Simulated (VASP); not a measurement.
# TiO2 (R-3m) in VASP: further runs

Runs on TiO2. Level: PBE+D3(BJ)+U. Tasks: single point.

Everything below comes from runs of VASP 6.6.1. Logs are shortened: lines on timing, memory, paths and dates and some standing lists are left out, and cuts for length are marked.

### Step 1. The cell of the first run

It takes space group R-3m (No. 166, trigonal). The conventional cell has a = 2.985 Å, b = 2.985 Å, c = 13.717 Å, α = 90.00°, β = 90.00°, γ = 120.00°. Within 2.6 Å of Ti (site symmetry -3m) lie 6 O at 1.94 Å. O (site symmetry 3m) has 3 Ti at 1.94 Å and 3 O at 2.48 Å within 2.6 Å.

### Step 2. Single point, PBE+D3(BJ)+U (11.76 Å³/atom)

The input, INCAR:

```
ALGO     = Normal         # electronic algorithm
EDIFF    = 1E-6           # SCF threshold, eV
ENCUT    = 520            # plane-wave cutoff, eV
GGA      = PE             # functional
ISIF     = 2              # what is computed and relaxed
ISMEAR   = 0              # smearing method
IVDW     = 12             # dispersion correction
LASPH    = T              # aspherical terms in the spheres
LCHARG   = F              # write CHGCAR
LDAU     = T              # DFT+U
LDAUJ    = 0 0          
LDAUL    = 2 -1           # shell
LDAUPRINT= 1            
LDAUTYPE = 2            
LDAUU    = 4 0            # U, eV
LMAXMIX  = 4              # l up to which the mixer works
LREAL    = F              # projectors in reciprocal space
LWAVE    = F              # write WAVECAR
NBANDS   = 19             # bands
NELM     = 150            # most SCF steps
PREC     = Accurate       # precision mode
SIGMA    = 0.05           # smearing width, eV
```

The input, KPOINTS:

```
k-points
0
Gamma
  12 12 12
```

The input, POSCAR:

```
TiO2
1.0
    1.4927024606      0.8618121674      4.5723466638
   -1.4927024606      0.8618121674      4.5723466638
    0.0000000000     -1.7236243349      4.5723466638
Ti O
1 2
Direct
    0.0000000000      0.0000000000      0.0000000000
    0.6017580785      0.6017580785      0.6017580785
    0.3982419215      0.3982419215      0.3982419215
```

Potentials or basis: VASP PAW PBE potentials, release 64 (Ti_sv, O).

On the command line:

```sh
> cat potpaw_PBE.64/Ti_sv/POTCAR potpaw_PBE.64/O/POTCAR > POTCAR
> mpirun -np 1 vasp_std > vasp.out
```

OUTCAR:

```text
EDIFF = 1E-6
   ENCUT = 520
   GGA = PE
   ISIF = 2
   ISMEAR = 0
   IVDW = 12
   LASPH = T
   LREAL = F
   NELM = 150
   PREC = Accurate
 IVDW          = 12

 ion  position               nearest neighbor table
   1  0.000  0.000  0.000-   2 1.94   3 1.94   2 1.94   2 1.94   3 1.94   3 1.94
   2  0.602  0.602  0.602-   1 1.94   1 1.94   1 1.94
   3  0.398  0.398  0.398-   1 1.94   1 1.94   1 1.94

  LATTYP: Found a trigonal (rhomboedric) cell.
 ALAT       =     4.8864337570
 COS(alpha) =     0.8133652704

  Lattice vectors:

 A1 = (   1.4927024606,   0.8618121674,   4.5723466638)
 A2 = (  -1.4927024606,   0.8618121674,   4.5723466638)
 A3 = (   0.0000000000,  -1.7236243349,   4.5723466638)

Analysis of symmetry for initial positions (statically):
=====================================================================
 Subroutine PRICEL returns:
 Original cell was already a primitive cell.

 Routine SETGRP: Setting up the symmetry group for a
 trigonal (rhombohedral) supercell.

 Subroutine GETGRP returns: Found 12 space group operations
 (whereof 12 operations were pure point group operations)
 out of a pool of 12 trial point group operations.

The static configuration has the point symmetry D_3d.

Analysis of symmetry for dynamics (positions and initial velocities):
=====================================================================
 Subroutine PRICEL returns:
 Original cell was already a primitive cell.

 Routine SETGRP: Setting up the symmetry group for a
 trigonal (rhombohedral) supercell.

 Subroutine GETGRP returns: Found 12 space group operations
 (whereof 12 operations were pure point group operations)
 out of a pool of 12 trial point group operations.

The dynamic configuration has the point symmetry D_3d.

 Subroutine INISYM returns: Found 12 space group operations
 (whereof 12 operations are pure point group operations),
 and found     1 'primitive' translations

----------------------------------------------------------------------------------------

                                     Primitive cell

  volume of cell :      35.2920

  direct lattice vectors                    reciprocal lattice vectors
     1.492702461  0.861812167  4.572346664     0.334962937  0.193390942  0.072902026
    -1.492702461  0.861812167  4.572346664    -0.334962937  0.193390942  0.072902026
     0.000000000 -1.723624335  4.572346664     0.000000000 -0.386781883  0.072902026

  length of vectors
     4.886433757  4.886433757  4.886433757     0.393592341  0.393592341  0.393592341

  position of ions in fractional coordinates (direct lattice)
     0.000000000  0.000000000  0.000000000
     0.601758078  0.601758078  0.601758078
     0.398241922  0.398241922  0.398241922

  ion indices of the primitive-cell ions
   primitive index   ion index
                 1           1
                 2           2
                 3           3

----------------------------------------------------------------------------------------

 KPOINTS: k-points

Automatic generation of k-mesh.
 Grid dimensions read from file:
 generate k-points for:   12   12   12

 Generating k-lattice:

  Cartesian coordinates                     Fractional coordinates (reciprocal lattice)
     0.027913578  0.016115912  0.006075169     0.083333333  0.000000000  0.000000000
    -0.027913578  0.016115912  0.006075169     0.000000000  0.083333333  0.000000000
     0.000000000 -0.032231824  0.006075169    -0.000000000 -0.000000000  0.083333333

  Length of vectors
     0.032799362  0.032799362  0.032799362

  Shift w.r.t. Gamma in fractional coordinates (k-lattice)
     0.000000000  0.000000000  0.000000000

 Subroutine IBZKPT returns following result:
 ===========================================

 Found    189 irreducible k-points:

 Following reciprocal coordinates:
            Coordinates               Weight
  0.000000  0.000000  0.000000      1.000000
  0.083333  0.000000  0.000000      6.000000
  0.166667 -0.000000  0.000000      6.000000
  0.250000  0.000000  0.000000      6.000000
  0.333333 -0.000000  0.000000      6.000000
  0.416667  0.000000  0.000000      6.000000
[... 16 lines left out ...]
  0.500000  0.166667  0.000000     12.000000
 -0.416667  0.166667  0.000000     12.000000
 [... further k-points ...]
   k-points           NKPTS =    189   k-points in BZ     NKDIM =    189   number of bands    NBANDS=     19
   number of dos      NEDOS =    301   number of ions     NIONS =      3
   total plane-waves  NPLWV =  46656
   dimension x,y,z NGX =    36 NGY =   36 NGZ =   36
   dimension x,y,z NGXF=    72 NGYF=   72 NGZF=   72
   ions per type =               1   2
   NGX,Y,Z   is equivalent  to a cutoff of  12.25, 12.25, 12.25 a.u.
   NGXF,Y,Z  is equivalent  to a cutoff of  24.50, 24.50, 24.50 a.u.
 SYSTEM =  unknown system
   PREC   = accura    normal or accurate (medium, high low for compatibility)
   ISTART =      0    job   : 0-new  1-cont  2-samecut
   ICHARG =      2    charge: 1-file 2-atom 10-const
   ISPIN  =      1    spin polarized calculation?
   LNONCOLLINEAR =      F non collinear calculations
   LSORBIT =      F    spin-orbit coupling
   LASPH  =      T    aspherical Exc in radial PAW
   ENCUT  =  520.0 eV  38.22 Ry    6.18 a.u.   9.09  9.09  9.09*2*pi/ulx,y,z
   NELM   =    150;   NELMIN=  2; NELMDL= -5     # of ELM steps
   EDIFF  = 0.1E-05   stopping-criterion for ELM
   LREAL  =      F    real-space projection
[... 7 lines left out ...]
   TEBEG  =    0.0;   TEEND  =   0.0 temperature during run
   PSTRESS=    0.0 pullay stress
   NELECT =      24.0000    total number of electrons
   NUPDOWN=      -1.0000    fix difference up-down
   EMIN   =  10.00;   EMAX   =-10.00  energy-range for DOS
   EFERMI =   0.00;   METHOD = LEGACY
   ISMEAR =     0;   SIGMA  =   0.05  broadening in eV -4-tet -1-fermi 0-gaus
   EFERMI_NEDOS =   21; number of points for ismear=-14 and -15
   IALGO  =     38    algorithm
   IMIX   =      4    mixing-type and parameters
     AMIX     =   0.40;   BMIX     =  1.00
     AMIX_MAG =   1.60;   BMIX_MAG =  1.00
  volume/ion in A,a.u.               =      11.76        79.39
  Fermi-wavevector in a.u.,A,eV,Ry     =   1.439638  2.720520 28.198839  2.072556
  Thomas-Fermi vector in A             =   2.558471
   LORBIT       =      0    0 simple, 1 ext, 2 COOP (PROOUT), +10 PAW based schemes
 LDA+U is selected, type is set to LDAUTYPE =  2
   angular momentum for each species LDAUL =     2   -1
   U (eV)           for each species LDAUU =   4.0  0.0
   J (eV)           for each species LDAUJ =   0.0  0.0
   GGA     = PE    functional components
   LHFCALC =     F    Hartree Fock is set to
   AEXX    =    0.0000 exact exchange contribution
   IVDW    =    12    specifies the selected vdW correction
   LEPSILON=     F    determine dielectric tensor
   LRPA    =     F    only Hartree local field effects (RPA)
 non-spin polarized calculation
 Gauss-broadening in eV      SIGMA  =   0.05
  energy-cutoff  :      520.00
  volume of cell :       35.29
 maximum number of plane-waves:       974
   NGX = 19   NGY = 19   NGZ = 19

atom =   1  type =  1  l = 2

 onsite density matrix

spin component  1

  0.1864  0.0000  0.0000 -0.0908  0.0000
  0.0000  0.1908  0.0000  0.0000 -0.0908
  0.0000  0.0000  0.0964  0.0000 -0.0000
 -0.0908  0.0000  0.0000  0.1908 -0.0000
  0.0000 -0.0908 -0.0000 -0.0000  0.1864

spin component  2

  0.1864  0.0000  0.0000 -0.0908  0.0000
  0.0000  0.1908  0.0000  0.0000 -0.0908
  0.0000  0.0000  0.0964  0.0000 -0.0000
 -0.0908  0.0000  0.0000  0.1908 -0.0000
  0.0000 -0.0908 -0.0000 -0.0000  0.1864

 occupancies and eigenvectors

  o =  0.0964  v =  0.0000 -0.0000 -1.0000  0.0000 -0.0000  0.0000  0.0000  0.0000  0.0000  0.0000      0.0000  0.0000  0.0000  0.0000  0.0000  0.0000  0.0000  0.0000  0.0000  0.0000
  o =  0.0964  v =  0.0000  0.0000  0.0000  0.0000  0.0000  0.0000 -0.0000 -1.0000  0.0000 -0.0000      0.0000  0.0000  0.0000  0.0000  0.0000  0.0000  0.0000  0.0000  0.0000  0.0000
  o =  0.0978  v = -0.0001  0.6986 -0.0000 -0.0001  0.7156  0.0000  0.0000  0.0000  0.0000  0.0000      0.0000  0.0000  0.0000  0.0000  0.0000  0.0000  0.0000  0.0000  0.0000  0.0000
  o =  0.0978  v =  0.0000  0.0000  0.0000  0.0000  0.0000 -0.0001  0.6986 -0.0000 -0.0001  0.7156      0.0000  0.0000  0.0000  0.0000  0.0000  0.0000  0.0000  0.0000  0.0000  0.0000
  o =  0.0978  v =  0.0000  0.0000  0.0000  0.0000  0.0000  0.7156  0.0001 -0.0000  0.6986  0.0001      0.0000  0.0000  0.0000  0.0000  0.0000  0.0000  0.0000  0.0000  0.0000  0.0000
  o =  0.0978  v =  0.7156  0.0001 -0.0000  0.6986  0.0001  0.0000  0.0000  0.0000  0.0000  0.0000      0.0000  0.0000  0.0000  0.0000  0.0000  0.0000  0.0000  0.0000  0.0000  0.0000
  o =  0.2794  v =  0.0000  0.0000  0.0000  0.0000  0.0000  0.0000  0.7156  0.0000  0.0000 -0.6986      0.0000  0.0000  0.0000  0.0000  0.0000  0.0000  0.0000  0.0000  0.0000  0.0000
  o =  0.2794  v =  0.0000  0.7156  0.0000  0.0000 -0.6986  0.0000  0.0000  0.0000  0.0000  0.0000      0.0000  0.0000  0.0000  0.0000  0.0000  0.0000  0.0000  0.0000  0.0000  0.0000
  o =  0.2794  v =  0.0000  0.0000  0.0000  0.0000  0.0000  0.6986 -0.0000  0.0000 -0.7156  0.0000      0.0000  0.0000  0.0000  0.0000  0.0000  0.0000  0.0000  0.0000  0.0000  0.0000
  o =  0.2794  v =  0.6986 -0.0000  0.0000 -0.7156  0.0000  0.0000  0.0000  0.0000  0.0000  0.0000      0.0000  0.0000  0.0000  0.0000  0.0000  0.0000  0.0000  0.0000  0.0000  0.0000

 number of electron      24.0000005 magnetization

 Free energy of the ion-electron system (eV)
  ---------------------------------------------------
  ext. energy  EPLUGINS =         0.00000000
  ---------------------------------------------------
  free energy    TOTEN  =       -23.52515276 eV

  energy without entropy =      -23.52515276  energy(sigma->0) =      -23.52515276

 E-fermi :   3.6714     XC(G=0): -10.3950

 val. band max:        3.4123465666   @ k =  -0.1667   0.1667   0.0000
 cond. band min:       6.4405904971   @ k =   0.0000   0.0000   0.0000
 fundamental gap:      3.0282439305
 Fermi energy:         3.6713952845

 k-point     1 :       0.0000    0.0000    0.0000
  band No.  band energies     occupation
      1     -54.1360      2.00000
      2     -30.3974      2.00000
      3     -30.0872      2.00000
      4     -30.0872      2.00000
      5     -14.8741      2.00000
      6     -12.5293      2.00000
[... 11 lines left out ...]
     18      10.8876      0.00000
     19      14.9790      0.00000
[... 489 lines left out ...]
      3     -30.3053      2.00000
      4     -30.2644      2.00000
      5     -13.4766      2.00000
      6     -13.1087      2.00000
[... 11 lines left out ...]
     18      15.6156      0.00000
     19      15.9103      0.00000

 [... further k-points ...]

------------------------ aborting loop because EDIFF is reached ----------------------------------------

 Edisp (eV)   -0.63766

 E8    (eV) :    -0.2495

  FORCE on cell =-STRESS in cart. coord.  units (eV):
  Direction    XX          YY          ZZ          XY          YZ          ZX
  --------------------------------------------------------------------------------------
  -------------------------------------------------------------------------------------
  Total       3.87561     3.87561     3.80886     0.00000    -0.00000     0.00000
  in kB     175.94396   175.94396   172.91371     0.00000    -0.00000     0.00000
  external pressure =      174.93 kB  Pullay stress =        0.00 kB

 VOLUME and BASIS-vectors are now :
 -----------------------------------------------------------------------------
  energy-cutoff  :      520.00
  volume of cell :       35.29
      direct lattice vectors                 reciprocal lattice vectors
     1.492702461  0.861812167  4.572346664     0.334962937  0.193390942  0.072902026
    -1.492702461  0.861812167  4.572346664    -0.334962937  0.193390942  0.072902026
     0.000000000 -1.723624335  4.572346664     0.000000000 -0.386781883  0.072902026

 POSITION                                       TOTAL-FORCE (eV/Angst)
 -----------------------------------------------------------------------------------
      0.00000      0.00000      0.00000         0.000000      0.000000      0.000000
      0.00000     -0.00000      8.25434        -0.000000      0.000000     -1.833632
      0.00000     -0.00000      5.46270        -0.000000     -0.000000      1.833632
 -----------------------------------------------------------------------------------
    total drift:                                0.000000      0.000000     -0.000000

  FREE ENERGIE OF THE ION-ELECTRON SYSTEM (eV)
  ---------------------------------------------------
  free  energy   TOTEN  =       -24.1628168710 eV

  energy  without entropy=      -24.1628168710  energy(sigma->0) =      -24.16281687
```

Run time: 79 s. Hardware: 1 thread of Intel Xeon 6975P-C (Granite Rapids), shared host; peak memory 0.29 GiB.

What came out:

```yaml
Free_energy: -24.1628 eV
Pressure: 17.5 GPa
Largest_force: 1.834 eV/Å
Band_gap_on_the_k_mesh: 3.03 eV (least direct gap 3.45 eV)
Dispersion_energy_per_atom: -0.213 eV
```

Forces in eV/Å, atoms in the order of the input:
```
Ti   0.000  0.000  0.000
O    0.000  0.000 -1.834
O    0.000  0.000  1.834
```

Levels at points of the mesh, in eV from the valence-band top:
```csv
k point,band 9,band 10,band 11,band 12,band 13,band 14,band 15,band 16
"(0.00, 0.00, 0.00)",-4.44,-0.72,-0.72,-0.43,3.03,3.03,4.76,7.16
"(0.50, 0.00, 0.00)",-3.21,-1.88,-1.63,-1.25,3.32,4.05,4.06,6.29
"(0.50, 0.50, 0.00)",-3.20,-2.18,-1.99,-0.67,3.37,4.00,4.06,6.13
"(0.50, 0.50, 0.50)",-3.43,-1.85,-0.62,-0.62,3.04,3.04,4.92,7.08
```

Eigenvalues of the final occupation matrices:
```csv
site,spin,trace,eigenvalues
site 1 d,1,0.85,0.10 0.10 0.10 0.28 0.28
site 1 d,2,0.85,0.10 0.10 0.10 0.28 0.28
```

Caveat: the cell stands under pressure; forces of over 1 eV/Å act on the atoms, so gaps and moduli don't describe the material at rest. A k mesh can miss the band edges.

(Continued in part 2 of 2.)
